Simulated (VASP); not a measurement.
# Zr4O (Pm-3m) in VASP: notebook

Zr4O is run at these levels: PBE; tasks: single point, relaxation of cell and atoms.

Program: VASP 6.6.1. These are calculated values, not measurements. Logs are shortened: lines on timing, memory, paths and dates and some standing lists are left out, and cuts for length are marked.

### 1 The cell of the first run

It takes space group Pm-3m (No. 221, cubic). The conventional cell has a = 5.106 Å, b = 5.106 Å, c = 5.106 Å, α = 90.00°, β = 90.00°, γ = 90.00°. Within 3.4 Å of Zr (site symmetry m-3m) lie 6 Zr at 2.55 Å. Within 3.4 Å of Zr (site symmetry 4/mmm) lie 2 Zr at 2.55 Å. O (site symmetry m-3m) has 20 Zr at 3.61 to 4.42 Å within 4.7 Å.

### 2 Single point, PBE

INCAR

```
PREC = Accurate
ENCUT = 600
EDIFF = 1E-6
ISMEAR = 0
SIGMA = 0.1
LREAL = F
LASPH = T
NELM = 120
ALGO = Normal
ISIF = 2
LWAVE = F
LCHARG = F
GGA = PE
NBANDS = 35
GGA_COMPAT = F
```

KPOINTS

```
Automatic mesh
0
Gamma
  8 8 8
```

POSCAR

```
Zr4O
1.0
    5.1055814943      0.0000000000      0.0000000000
    0.0000000000      5.1055814943      0.0000000000
    0.0000000000      0.0000000000      5.1055814943
Zr O
4 1
Direct
    0.5000000000      0.5000000000      0.5000000000
    0.0000000000      0.5000000000      0.5000000000
    0.5000000000      0.0000000000      0.5000000000
    0.5000000000      0.5000000000      0.0000000000
    0.0000000000      0.0000000000      0.0000000000
```

Potentials or basis: VASP PAW PBE potentials, release 64 (Zr_sv, O).

Command:

```sh
$ cat potpaw_PBE.64/Zr_sv/POTCAR potpaw_PBE.64/O/POTCAR > POTCAR
$ mpirun -np 1 vasp_std > vasp.out
```

OUTCAR:

```text
PREC = Accurate
   ENCUT = 600
   EDIFF = 1E-6
   ISMEAR = 0
   LREAL = F
   LASPH = T
   NELM = 120
   ISIF = 2
   GGA = PE

 ion  position               nearest neighbor table
   1  0.500  0.500  0.500-   2 2.55   3 2.55   4 2.55   4 2.55   3 2.55   2 2.55
   2  0.000  0.500  0.500-   1 2.55   1 2.55   4 3.61   4 3.61   3 3.61   3 3.61   3 3.61   4 3.61
                             4 3.61   3 3.61
   3  0.500  0.000  0.500-   1 2.55   1 2.55   4 3.61   4 3.61   2 3.61   2 3.61   4 3.61   4 3.61
                             2 3.61   2 3.61
   4  0.500  0.500  0.000-   1 2.55   1 2.55   3 3.61   2 3.61   2 3.61   3 3.61   3 3.61   3 3.61
                             2 3.61   2 3.61
   5  0.000  0.000  0.000-

  LATTYP: Found a simple cubic cell.
 ALAT       =     5.1055814943

  Lattice vectors:

 A1 = (   5.1055814943,   0.0000000000,   0.0000000000)
 A2 = (   0.0000000000,   5.1055814943,   0.0000000000)
 A3 = (   0.0000000000,   0.0000000000,   5.1055814943)

Analysis of symmetry for initial positions (statically):
=====================================================================
 Subroutine PRICEL returns:
 Original cell was already a primitive cell.

 Routine SETGRP: Setting up the symmetry group for a
 simple cubic supercell.

 Subroutine GETGRP returns: Found 48 space group operations
 (whereof 48 operations were pure point group operations)
 out of a pool of 48 trial point group operations.

The static configuration has the point symmetry O_h .

Analysis of symmetry for dynamics (positions and initial velocities):
=====================================================================
 Subroutine PRICEL returns:
 Original cell was already a primitive cell.

 Routine SETGRP: Setting up the symmetry group for a
 simple cubic supercell.

 Subroutine GETGRP returns: Found 48 space group operations
 (whereof 48 operations were pure point group operations)
 out of a pool of 48 trial point group operations.

The dynamic configuration has the point symmetry O_h .

 Subroutine INISYM returns: Found 48 space group operations
 (whereof 48 operations are pure point group operations),
 and found     1 'primitive' translations

----------------------------------------------------------------------------------------

                                     Primitive cell

  volume of cell :     133.0870

  direct lattice vectors                    reciprocal lattice vectors
     5.105581494  0.000000000  0.000000000     0.195864076  0.000000000  0.000000000
     0.000000000  5.105581494  0.000000000     0.000000000  0.195864076  0.000000000
     0.000000000  0.000000000  5.105581494     0.000000000  0.000000000  0.195864076

  length of vectors
     5.105581494  5.105581494  5.105581494     0.195864076  0.195864076  0.195864076

  position of ions in fractional coordinates (direct lattice)
     0.500000000  0.500000000  0.500000000
     0.000000000  0.500000000  0.500000000
     0.500000000  0.000000000  0.500000000
     0.500000000  0.500000000  0.000000000
     0.000000000  0.000000000  0.000000000

  ion indices of the primitive-cell ions
   primitive index   ion index
                 1           1
                 2           2
                 3           3
                 4           4
                 5           5

----------------------------------------------------------------------------------------

 KPOINTS: Automatic mesh

Automatic generation of k-mesh.
 Grid dimensions read from file:
 generate k-points for:    8    8    8

 Generating k-lattice:

  Cartesian coordinates                     Fractional coordinates (reciprocal lattice)
     0.024483009  0.000000000  0.000000000     0.125000000  0.000000000  0.000000000
     0.000000000  0.024483009  0.000000000     0.000000000  0.125000000  0.000000000
     0.000000000  0.000000000  0.024483009     0.000000000  0.000000000  0.125000000

  Length of vectors
     0.024483009  0.024483009  0.024483009

  Shift w.r.t. Gamma in fractional coordinates (k-lattice)
     0.000000000  0.000000000  0.000000000

 Subroutine IBZKPT returns following result:
 ===========================================

 Found     35 irreducible k-points:

 Following reciprocal coordinates:
            Coordinates               Weight
  0.000000  0.000000  0.000000      1.000000
  0.125000  0.000000  0.000000      6.000000
  0.250000  0.000000  0.000000      6.000000
  0.375000  0.000000  0.000000      6.000000
  0.500000  0.000000  0.000000      3.000000
  0.125000  0.125000  0.000000     12.000000
[... 16 lines left out ...]
  0.375000  0.375000  0.125000     24.000000
  0.500000  0.375000  0.125000     24.000000
 [... further k-points ...]
   k-points           NKPTS =     35   k-points in BZ     NKDIM =     35   number of bands    NBANDS=     35
   number of dos      NEDOS =    301   number of ions     NIONS =      5
   total plane-waves  NPLWV =  74088
   dimension x,y,z NGX =    42 NGY =   42 NGZ =   42
   dimension x,y,z NGXF=    84 NGYF=   84 NGZF=   84
   ions per type =               4   1
   NGX,Y,Z   is equivalent  to a cutoff of  13.68, 13.68, 13.68 a.u.
   NGXF,Y,Z  is equivalent  to a cutoff of  27.35, 27.35, 27.35 a.u.
 SYSTEM =  unknown system
   PREC   = accura    normal or accurate (medium, high low for compatibility)
   ISTART =      0    job   : 0-new  1-cont  2-samecut
   ICHARG =      2    charge: 1-file 2-atom 10-const
   ISPIN  =      1    spin polarized calculation?
   LNONCOLLINEAR =      F non collinear calculations
   LSORBIT =      F    spin-orbit coupling
   LASPH  =      T    aspherical Exc in radial PAW
   ENCUT  =  600.0 eV  44.10 Ry    6.64 a.u.  10.20 10.20 10.20*2*pi/ulx,y,z
   NELM   =    120;   NELMIN=  2; NELMDL= -5     # of ELM steps
   EDIFF  = 0.1E-05   stopping-criterion for ELM
   LREAL  =      F    real-space projection
   EDIFFG = 0.1E-04   stopping-criterion for IOM
   NSW    =      0    number of steps for IOM
   IBRION =     -1    ionic relax: 0-MD 1-quasi-New 2-CG
   NFREE  =      0    steps in history (QN), initial steepest desc. (CG)
   ISIF   =      2    stress and relaxation
   ISYM   =      2    0-nonsym 1-usesym 2-fastsym
   POTIM  = 0.5000    time-step for ionic-motion
   TEBEG  =    0.0;   TEEND  =   0.0 temperature during run
   PSTRESS=    0.0 pullay stress
   NELECT =      54.0000    total number of electrons
   NUPDOWN=      -1.0000    fix difference up-down
   EMIN   =  10.00;   EMAX   =-10.00  energy-range for DOS
   EFERMI =   0.00;   METHOD = LEGACY
   ISMEAR =     0;   SIGMA  =   0.10  broadening in eV -4-tet -1-fermi 0-gaus
   EFERMI_NEDOS =   21; number of points for ismear=-14 and -15
   IALGO  =     38    algorithm
   IMIX   =      4    mixing-type and parameters
     AMIX     =   0.40;   BMIX     =  1.00
     AMIX_MAG =   1.60;   BMIX_MAG =  1.00
  volume/ion in A,a.u.               =      26.62       179.62
  Fermi-wavevector in a.u.,A,eV,Ry     =   1.211977  2.290304 19.985422  1.468887
  Thomas-Fermi vector in A             =   2.347475
   LORBIT       =      0    0 simple, 1 ext, 2 COOP (PROOUT), +10 PAW based schemes
   GGA     = PE    functional components
   LHFCALC =     F    Hartree Fock is set to
   AEXX    =    0.0000 exact exchange contribution
   IVDW    =     0    specifies the selected vdW correction
   LEPSILON=     F    determine dielectric tensor
   LRPA    =     F    only Hartree local field effects (RPA)
 non-spin polarized calculation
 Gauss-broadening in eV      SIGMA  =   0.10
  energy-cutoff  :      600.00
  volume of cell :      133.09
 maximum number of plane-waves:      4468
 NGX is ok and might be reduce to    42
   NGX = 21   NGY = 21   NGZ = 21

 number of electron      53.9999994 magnetization

 Free energy of the ion-electron system (eV)
  ---------------------------------------------------
  ext. energy  EPLUGINS =         0.00000000
  ---------------------------------------------------
  free energy    TOTEN  =       -31.79165072 eV

  energy without entropy =      -31.75860309  energy(sigma->0) =      -31.77512690

 E-fermi :   5.2912     XC(G=0):  -9.5303

 val. band max:        5.2880856145   @ k =   0.5000   0.2500   0.1250
 cond. band min:       5.3049724390   @ k =   0.5000   0.1250   0.0000
 fundamental gap:      0.0168868245
 Fermi energy:         5.2911894050

 k-point     1 :       0.0000    0.0000    0.0000
  band No.  band energies     occupation
      1     -44.2269      2.00000
      2     -44.1124      2.00000
      3     -44.1124      2.00000
      4     -41.9662      2.00000
      5     -23.0256      2.00000
      6     -23.0256      2.00000
[... 27 lines left out ...]
     34       8.5135      0.00000
     35       8.5135      0.00000

 k-point     2 :       0.1250    0.0000    0.0000
  band No.  band energies     occupation
      1     -44.2221      2.00000
      2     -44.1138      2.00000
      3     -44.1124      2.00000
      4     -41.9719      2.00000
      5     -23.0217      2.00000
      6     -23.0217      2.00000
[... 27 lines left out ...]
     34       7.6732      0.00000
     35       8.0912      0.00000

 k-point     3 :       0.2500    0.0000    0.0000
  band No.  band energies     occupation
      1     -44.2101      2.00000
      2     -44.1180      2.00000
      3     -44.1124      2.00000
      4     -41.9856      2.00000
      5     -23.0121      2.00000
      6     -23.0121      2.00000
[... 27 lines left out ...]
     34       7.0953      0.00000
     35       7.3563      0.00000
[... 723 lines left out ...]
 k-point    23 :       0.3750    0.3750    0.1250
  band No.  band energies     occupation
      1     -44.1626      2.00000
      2     -44.1245      2.00000
      3     -44.1215      2.00000
      4     -42.0395      2.00000
      5     -22.8910      2.00000
      6     -22.3898      2.00000
[... 27 lines left out ...]
     34       6.9496      0.00000
     35       7.2838      0.00000

 k-point    24 :       0.5000    0.3750    0.1250
  band No.  band energies     occupation
      1     -44.1558      2.00000
      2     -44.1266      2.00000
      3     -44.1226      2.00000
      4     -42.0454      2.00000
      5     -22.8866      2.00000
      6     -22.3670      2.00000
[... 27 lines left out ...]
     34       7.1154      0.00000
     35       7.3233      0.00000

 [... further k-points ...]
[... 5 lines left out ...]
  --------------------------------------------------------------------------------------
  -------------------------------------------------------------------------------------
  Total        0.0618986      0.0618986      0.0618986     -0.0000000     -0.0000000     -0.0000000
  in kB        0.7451702      0.7451702      0.7451702     -0.0000000     -0.0000000     -0.0000000
  external PRESSURE =       0.7451702 kB  Pullay stress =       0.0000000 kB

 VOLUME and BASIS-vectors are now :
 -----------------------------------------------------------------------------
  energy-cutoff  :      600.00
  volume of cell :      133.09
      direct lattice vectors                 reciprocal lattice vectors
     5.105581494  0.000000000  0.000000000     0.195864076  0.000000000  0.000000000
     0.000000000  5.105581494  0.000000000     0.000000000  0.195864076  0.000000000
     0.000000000  0.000000000  5.105581494     0.000000000  0.000000000  0.195864076

 POSITION                                       TOTAL-FORCE (eV/Angst)
 -----------------------------------------------------------------------------------
      2.55279      2.55279      2.55279         0.000000      0.000000      0.000000
      0.00000      2.55279      2.55279         0.000000      0.000000      0.000000
      2.55279      0.00000      2.55279         0.000000      0.000000      0.000000
      2.55279      2.55279      0.00000         0.000000      0.000000      0.000000
      0.00000      0.00000      0.00000         0.000000      0.000000      0.000000
 -----------------------------------------------------------------------------------
    total drift:                                0.000000     -0.000000      0.000000

  FREE ENERGIE OF THE ION-ELECTRON SYSTEM (eV)
  ---------------------------------------------------
  free  energy   TOTEN  =       -31.7916507237 eV

  energy  without entropy=      -31.7586030856  energy(sigma->0) =      -31.77512690
```

Run time: 4.7 min. Hardware: 1 thread of Intel Xeon 6975P-C, shared host; peak memory 0.35 GiB.

What came out:

* Free energy: -31.7917 eV
* Pressure: 0.1 GPa
* Band gap on the k mesh: zero (band 27 reaches 5.64 eV, above the bottom of band 28 at 4.67 eV)

### 3 Relaxation of cell and atoms, PBE

This run uses another cell than the first one, of 26.82 Å³/atom, 1.008 times its volume.

INCAR

```
PREC = Accurate
ENCUT = 600
EDIFF = 1E-7
ISMEAR = 0
SIGMA = 0.1
LREAL = False
LASPH = True
NELM = 120
ALGO = Normal
ISIF = 3
LWAVE = False
LCHARG = False
GGA = PE
IBRION = 2
NSW = 100
EDIFFG = -0.01
GGA_COMPAT = False
NELMIN = 4
```

KPOINTS is that of step 2.

Edit POSCAR of step 2 so:

```diff
@@ -2,5 +2,5 @@
 1.0
-    5.1055814943      0.0000000000      0.0000000000
-    0.0000000000      5.1055814943      0.0000000000
-    0.0000000000      0.0000000000      5.1055814943
+    5.1187146006      0.0000000000      0.0000000000
+    0.0000000000      5.1187146006      0.0000000000
+    0.0000000000      0.0000000000      5.1187146006
 Zr O
```

Potentials or basis: VASP PAW PBE potentials, release 64 (Zr_sv, O).

Command:

```sh
$ cat potpaw_PBE.64/Zr_sv/POTCAR potpaw_PBE.64/O/POTCAR > POTCAR
$ mpirun -np 1 vasp_std > vasp.out
```

It took 11 min on 1 thread of Intel Xeon 6975P-C, shared host; peak memory 0.36 GiB.

Results (log left out):

* Free energy: -31.7922 eV
* Relaxed volume: 26.65 Å³/atom
* Relaxed cell: a = 5.108 Å, b = 5.108 Å, c = 5.108 Å, α = 90.00°, β = 90.00°, γ = 90.00°
* Space group after relaxing (to 0.05 Å): Pm-3m (No. 221)
* Energy gained by relaxing: 0.2 meV/atom
* Ionic steps: 3
* Pressure after relaxing: 0.0 GPa
* Band gap on the k mesh: zero (band 27 reaches 5.62 eV, above the bottom of band 28 at 4.66 eV)

Step by step:
```
step  energy change (eV)  largest force (eV/Å)  pressure (GPa)  volume (Å³)
   1              0.0000                0.0000           -0.33       134.12
   2             -0.0008                0.0000            0.09       133.04
   3             -0.0009                0.0000            0.00       133.27
```

Final structure:
```
Zr O
1.0
     5.10797    0.00000    0.00000
     0.00000    5.10797    0.00000
     0.00000    0.00000    5.10797
Zr O
4 1
Direct
  0.50000 0.50000 0.50000
  0.00000 0.50000 0.50000
  0.50000 0.00000 0.50000
  0.50000 0.50000 0.00000
  0.00000 0.00000 0.00000
```

Levels at points of the mesh, in eV from the Fermi level:
| k point | band 23 | band 24 | band 25 | band 26 | band 27 | band 28 | band 29 | band 30 | band 31 | band 32 |
| --- | --- | --- | --- | --- | --- | --- | --- | --- | --- | --- |
| (0.00, 0.00, 0.00) | -2.04 | -1.53 | -1.53 | -1.53 | -0.68 | -0.61 | -0.61 | 1.67 | 1.67 | 1.67 |
| (0.50, 0.00, 0.00) | -1.66 | -1.10 | -1.10 | -1.08 | 0.12 | 0.20 | 0.20 | 0.23 | 0.60 | 1.28 |
| (0.50, 0.50, 0.00) | -1.78 | -0.70 | -0.40 | -0.40 | -0.36 | 0.24 | 0.68 | 0.68 | 1.03 | 1.15 |
| (0.50, 0.50, 0.50) | -1.43 | -0.42 | 0.24 | 0.24 | 0.24 | 0.45 | 0.45 | 0.45 | 1.23 | 1.84 |
